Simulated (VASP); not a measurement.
# Ge (C2/c) in VASP: notebook

Ge is run at these levels: revPBE; tasks: single point.

All numbers are computed with VASP 6.6.1; they aren't measurements. Logs are shortened: lines on timing, memory, paths and dates and some standing lists are left out, and cuts for length are marked.

**1. The cell of the first run**

Symmetry: C2/c, No. 15, monoclinic system. The conventional cell has a = 2.841 Å, b = 7.270 Å, c = 3.918 Å, α = 90.00°, β = 111.09°, γ = 90.00°. Ge (site symmetry 2) has 10 Ge at 2.67 to 3.35 Å within 3.5 Å.

**2. Single point, revPBE (18.88 Å³/atom)**

The input, INCAR:

```
SYSTEM = Ge
PREC = Accurate
ENCUT = 520
EDIFF = 1E-7
ISMEAR = -1
SIGMA = 0.1
LREAL = .False.
LASPH = .True.
NELM = 60
ALGO = Normal
ISIF = 2
LWAVE = .False.
LCHARG = .False.
GGA = RE
NBANDS = 21
```

The input, KPOINTS:

```
regular mesh
0
Gamma
  14 14 10
  0 0 0
```

The input, POSCAR:

```
Ge
1.0
   -2.5690390946      2.5718249256      1.4204170163
    2.5718249256     -2.5690390946      1.4204170163
    2.5836999111      2.5836999111     -1.4153147618
Ge
2
Direct
    0.9999091455      0.0000908545      1.0000000000
    0.7500908545      0.2499091455      0.5000000000
```

Potentials or basis: VASP PAW PBE potentials, release 64 (Ge_d).

Command:

```
> cat potpaw_PBE.64/Ge_d/POTCAR > POTCAR
> mpirun -np 1 vasp_std > vasp.out
```

OUTCAR:

```text
SYSTEM = Ge
   PREC = Accurate
   ENCUT = 520
   EDIFF = 1E-7
   ISMEAR = -1
   LREAL = .False.
   LASPH = .True.
   NELM = 60
   ISIF = 2
   GGA = RE

 ion  position               nearest neighbor table
   1  1.000  0.000  0.000-   2 2.67   2 2.67   2 2.68   2 2.68
   2  0.750  0.250  0.500-   1 2.67   1 2.67   1 2.68   1 2.68

  LATTYP: Found a base centered monoclinic cell.
 ALAT       =     2.8408367645
 B/A-ratio  =     2.5592035806
 C/A-ratio  =     1.3793239435
 COS(beta)  =    -0.3599004077

  Lattice vectors:

 A1 = (  -2.5690390946,   2.5718249256,   1.4204170163)
 A2 = (   2.5718249256,  -2.5690390946,   1.4204170163)
 A3 = (   2.5836999111,   2.5836999111,  -1.4153147618)

Analysis of symmetry for initial positions (statically):
=====================================================================
 Subroutine PRICEL returns:
 Original cell was already a primitive cell.

 Routine SETGRP: Setting up the symmetry group for a
 base centered monoclinic supercell.

 Subroutine GETGRP returns: Found  4 space group operations
 (whereof  2 operations were pure point group operations)
 out of a pool of  4 trial point group operations.

The static configuration has the point symmetry C_2 .
 The point group associated with its full space group is C_2h.

Analysis of symmetry for dynamics (positions and initial velocities):
=====================================================================
 Subroutine PRICEL returns:
 Original cell was already a primitive cell.

 Routine SETGRP: Setting up the symmetry group for a
 base centered monoclinic supercell.

 Subroutine GETGRP returns: Found  4 space group operations
 (whereof  2 operations were pure point group operations)
 out of a pool of  4 trial point group operations.

The dynamic configuration has the point symmetry C_2 .
 The point group associated with its full space group is C_2h.

 Subroutine INISYM returns: Found  4 space group operations
 (whereof  2 operations are pure point group operations),
 and found     1 'primitive' translations

----------------------------------------------------------------------------------------

                                     Primitive cell

  volume of cell :      37.7535

  direct lattice vectors                    reciprocal lattice vectors
    -2.569039095  2.571824926  1.420417016    -0.000898787  0.193621044  0.351820309
     2.571824926 -2.569039095  1.420417016     0.193621044 -0.000898787  0.351820309
     2.583699911  2.583699911 -1.415314762     0.193417027  0.193417027 -0.000379344

  length of vectors
     3.902797691  3.902797691  3.918434169     0.401581183  0.401581183  0.273533245

  position of ions in fractional coordinates (direct lattice)
     0.999909145  0.000090855  1.000000000
     0.750090855  0.249909145  0.500000000

  ion indices of the primitive-cell ions
   primitive index   ion index
                 1           1
                 2           2

----------------------------------------------------------------------------------------

 KPOINTS: regular mesh

Automatic generation of k-mesh.
 Grid dimensions read from file:
 generate k-points for:   14   14   10

 Generating k-lattice:

  Cartesian coordinates                     Fractional coordinates (reciprocal lattice)
    -0.000064199  0.013830075  0.025130022     0.071428571  0.000000000 -0.000000000
     0.013830075 -0.000064199  0.025130022     0.000000000  0.071428571 -0.000000000
     0.019341703  0.019341703 -0.000037934     0.000000000  0.000000000  0.100000000

  Length of vectors
     0.028684370  0.028684370  0.027353325

  Shift w.r.t. Gamma in fractional coordinates (k-lattice)
     0.000000000  0.000000000  0.000000000

 Subroutine IBZKPT returns following result:
 ===========================================

 Found    534 irreducible k-points:

 Following reciprocal coordinates:
            Coordinates               Weight
  0.000000  0.000000  0.000000      1.000000
  0.071429 -0.000000  0.000000      4.000000
  0.142857 -0.000000  0.000000      4.000000
  0.214286 -0.000000  0.000000      4.000000
  0.285714 -0.000000  0.000000      4.000000
  0.357143 -0.000000 -0.000000      4.000000
[... 16 lines left out ...]
  0.214286  0.142857  0.000000      4.000000
  0.285714  0.142857  0.000000      4.000000
 [... further k-points ...]
   k-points           NKPTS =    534   k-points in BZ     NKDIM =    534   number of bands    NBANDS=     21
   number of dos      NEDOS =    301   number of ions     NIONS =      2
   total plane-waves  NPLWV =  27000
   dimension x,y,z NGX =    30 NGY =   30 NGZ =   30
   dimension x,y,z NGXF=    60 NGYF=   60 NGZF=   60
   ions per type =               2
   NGX,Y,Z   is equivalent  to a cutoff of  12.78, 12.78, 12.73 a.u.
   NGXF,Y,Z  is equivalent  to a cutoff of  25.56, 25.56, 25.46 a.u.
 SYSTEM =  Ge
   PREC   = accura    normal or accurate (medium, high low for compatibility)
   ISTART =      0    job   : 0-new  1-cont  2-samecut
   ICHARG =      2    charge: 1-file 2-atom 10-const
   ISPIN  =      1    spin polarized calculation?
   LNONCOLLINEAR =      F non collinear calculations
   LSORBIT =      F    spin-orbit coupling
   LASPH  =      T    aspherical Exc in radial PAW
   ENCUT  =  520.0 eV  38.22 Ry    6.18 a.u.   7.26  7.26  7.29*2*pi/ulx,y,z
   NELM   =     60;   NELMIN=  2; NELMDL= -5     # of ELM steps
   EDIFF  = 0.1E-06   stopping-criterion for ELM
   LREAL  =      F    real-space projection
   EDIFFG = 0.1E-05   stopping-criterion for IOM
   NSW    =      0    number of steps for IOM
   IBRION =     -1    ionic relax: 0-MD 1-quasi-New 2-CG
   NFREE  =      0    steps in history (QN), initial steepest desc. (CG)
   ISIF   =      2    stress and relaxation
   ISYM   =      2    0-nonsym 1-usesym 2-fastsym
   POTIM  = 0.5000    time-step for ionic-motion
   TEBEG  =    0.0;   TEEND  =   0.0 temperature during run
   PSTRESS=    0.0 pullay stress
   NELECT =      28.0000    total number of electrons
   NUPDOWN=      -1.0000    fix difference up-down
   EMIN   =  10.00;   EMAX   =-10.00  energy-range for DOS
   EFERMI =   0.00;   METHOD = LEGACY
   ISMEAR =    -1;   SIGMA  =   0.10  broadening in eV -4-tet -1-fermi 0-gaus
   EFERMI_NEDOS =   21; number of points for ismear=-14 and -15
   IALGO  =     38    algorithm
   IMIX   =      4    mixing-type and parameters
     AMIX     =   0.40;   BMIX     =  1.00
     AMIX_MAG =   1.60;   BMIX_MAG =  1.00
  volume/ion in A,a.u.               =      18.88       127.39
  Fermi-wavevector in a.u.,A,eV,Ry     =   1.481864  2.800317 29.877327  2.195922
  Thomas-Fermi vector in A             =   2.595722
   LORBIT       =      0    0 simple, 1 ext, 2 COOP (PROOUT), +10 PAW based schemes
   GGA     = RE    functional components
   LHFCALC =     F    Hartree Fock is set to
   AEXX    =    0.0000 exact exchange contribution
   IVDW    =     0    specifies the selected vdW correction
   LEPSILON=     F    determine dielectric tensor
   LRPA    =     F    only Hartree local field effects (RPA)
 non-spin polarized calculation
  energy-cutoff  :      520.00
  volume of cell :       37.75
 maximum number of plane-waves:      1034
 NGX is ok and might be reduce to    30

 number of electron      28.0000021 magnetization

 Free energy of the ion-electron system (eV)
  ---------------------------------------------------
  ext. energy  EPLUGINS =         0.00000000
  ---------------------------------------------------
  free energy    TOTEN  =        -7.95624409 eV

  energy without entropy =       -7.92903167  energy(sigma->0) =       -7.94263788

 E-fermi :   6.6577     XC(G=0): -11.1474

 val. band max:        6.6574581404   @ k =  -0.1429   0.2143   0.3000
 cond. band min:       6.6644317175   @ k =  -0.2857   0.1429   0.1000
 fundamental gap:      0.0069735771
 Fermi energy:         6.6577163324

 k-point     1 :       0.0000    0.0000    0.0000
  band No.  band energies     occupation
      1     -18.1105      2.00000
      2     -18.0621      2.00000
      3     -18.0375      2.00000
      4     -18.0307      2.00000
      5     -17.9420      2.00000
      6     -17.9419      2.00000
[... 13 lines left out ...]
     20      18.2697      0.00000
     21      19.1354      0.00000

 k-point     2 :       0.0714   -0.0000    0.0000
  band No.  band energies     occupation
      1     -18.1086      2.00000
      2     -18.0563      2.00000
      3     -18.0350      2.00000
      4     -18.0236      2.00000
      5     -17.9467      2.00000
      6     -17.9458      2.00000
[... 13 lines left out ...]
     20      18.2061      0.00000
     21      19.0206      0.00000

 k-point     3 :       0.1429   -0.0000    0.0000
  band No.  band energies     occupation
      1     -18.1030      2.00000
      2     -18.0409      2.00000
      3     -18.0282      2.00000
      4     -18.0064      2.00000
      5     -17.9571      2.00000
      6     -17.9506      2.00000
[... 13 lines left out ...]
     20      17.0347      0.00000
     21      17.6464      0.00000

 k-point     4 :       0.2143   -0.0000    0.0000
  band No.  band energies     occupation
      1     -18.0944      2.00000
      2     -18.0224      2.00000
      3     -18.0186      2.00000
      4     -17.9913      2.00000
      5     -17.9696      2.00000
      6     -17.9472      2.00000
[... 13 lines left out ...]
     20      15.8723      0.00000
     21      17.3321      0.00000

 k-point     5 :       0.2857   -0.0000    0.0000
  band No.  band energies     occupation
      1     -18.0849      2.00000
      2     -18.0104      2.00000
      3     -18.0099      2.00000
      4     -17.9921      2.00000
      5     -17.9791      2.00000
      6     -17.9533      2.00000
[... 13 lines left out ...]
     20      15.0451      0.00000
     21      17.7903      0.00000
[... 382 lines left out ...]
     20      18.6428      0.00000
     21      19.0066      0.00000

 k-point    22 :       0.1429    0.1429    0.0000
  band No.  band energies     occupation
      1     -18.0912      2.00000
      2     -18.0134      2.00000
      3     -18.0095      2.00000
      4     -17.9802      2.00000
      5     -17.9688      2.00000
      6     -17.9629      2.00000
[... 13 lines left out ...]
     20      15.6167      0.00000
     21      16.3011      0.00000

 k-point    23 :       0.2143    0.1429    0.0000
  band No.  band energies     occupation
      1     -18.0846      2.00000
      2     -18.0143      2.00000
      3     -18.0044      2.00000
      4     -17.9820      2.00000
      5     -17.9768      2.00000
      6     -17.9685      2.00000
[... 13 lines left out ...]
     20      15.3420      0.00000
     21      16.7320      0.00000

 k-point    24 :       0.2857    0.1429    0.0000
  band No.  band energies     occupation
      1     -18.0793      2.00000
      2     -18.0210      2.00000
      3     -17.9984      2.00000
      4     -17.9949      2.00000
      5     -17.9749      2.00000
      6     -17.9692      2.00000
[... 13 lines left out ...]
     20      16.0842      0.00000
     21      17.6759      0.00000

 [... further k-points ...]

------------------------ aborting loop because EDIFF is reached ----------------------------------------

  FORCE on cell =-STRESS in cart. coord.  units (eV):
  Direction    XX          YY          ZZ          XY          YZ          ZX
  --------------------------------------------------------------------------------------
  -------------------------------------------------------------------------------------
  Total        0.6491608      0.6491608      0.7314564     -0.0928985     -0.0009839     -0.0009839
  in kB       27.5489847     27.5489847     31.0414314     -3.9424122     -0.0417563     -0.0417564
  external PRESSURE =      28.7131336 kB  Pullay stress =       0.0000000 kB

 VOLUME and BASIS-vectors are now :
 -----------------------------------------------------------------------------
  energy-cutoff  :      520.00
  volume of cell :       37.75
      direct lattice vectors                 reciprocal lattice vectors
    -2.569039095  2.571824926  1.420417016    -0.000898787  0.193621044  0.351820309
     2.571824926 -2.569039095  1.420417016     0.193621044 -0.000898787  0.351820309
     2.583699911  2.583699911 -1.415314762     0.193417027  0.193417027 -0.000379344

 POSITION                                       TOTAL-FORCE (eV/Angst)
 -----------------------------------------------------------------------------------
     -2.56857      2.57136      1.42042        -0.003408      0.003408     -0.000000
      0.00756      2.57893      0.71276         0.003408     -0.003408      0.000000
 -----------------------------------------------------------------------------------
    total drift:                                0.000000      0.000000     -0.000000

  FREE ENERGIE OF THE ION-ELECTRON SYSTEM (eV)
  ---------------------------------------------------
  free  energy   TOTEN  =        -7.9562440935 eV

  energy  without entropy=       -7.9290316705  energy(sigma->0) =       -7.94263788
```

It took 6.3 min on 1 thread of Intel Xeon 8481C, shared host; peak memory 0.43 GiB.

Results:

- Free energy: -7.9562 eV
- Pressure: 2.9 GPa
- Largest force: 0.005 eV/Å
- Band gap on the k mesh: zero (bands 14 and 15 overlap by 5.15 eV)

Forces in eV/Å, atoms in the order of the input:
```
Ge  -0.003  0.003  0.000
Ge   0.003 -0.003  0.000
```

Levels at points of the mesh, in eV from the Fermi level:
```tsv
k point	band 12	band 13	band 14	band 15	band 16	band 17
(0.00, 0.00, 0.00)	-3.89	-2.26	-2.16	3.38	7.64	7.67
(0.50, 0.00, 0.00)	-6.35	-2.58	-1.89	-1.37	2.50	3.59
(0.50, 0.50, 0.00)	-10.37	0.67	0.69	2.01	2.01	7.15
(0.00, 0.00, 0.50)	-10.40	0.75	0.75	2.11	2.11	7.21
(0.50, 0.00, 0.50)	-6.34	-2.60	-1.90	-1.38	2.49	3.54
(0.50, 0.50, 0.50)	-8.70	-5.77	-5.77	5.79	5.79	11.07
```

Caveat: the PAW data sets were made with another functional, which shifts forces and pressure a little.

(Continued in part 2 of 2.)
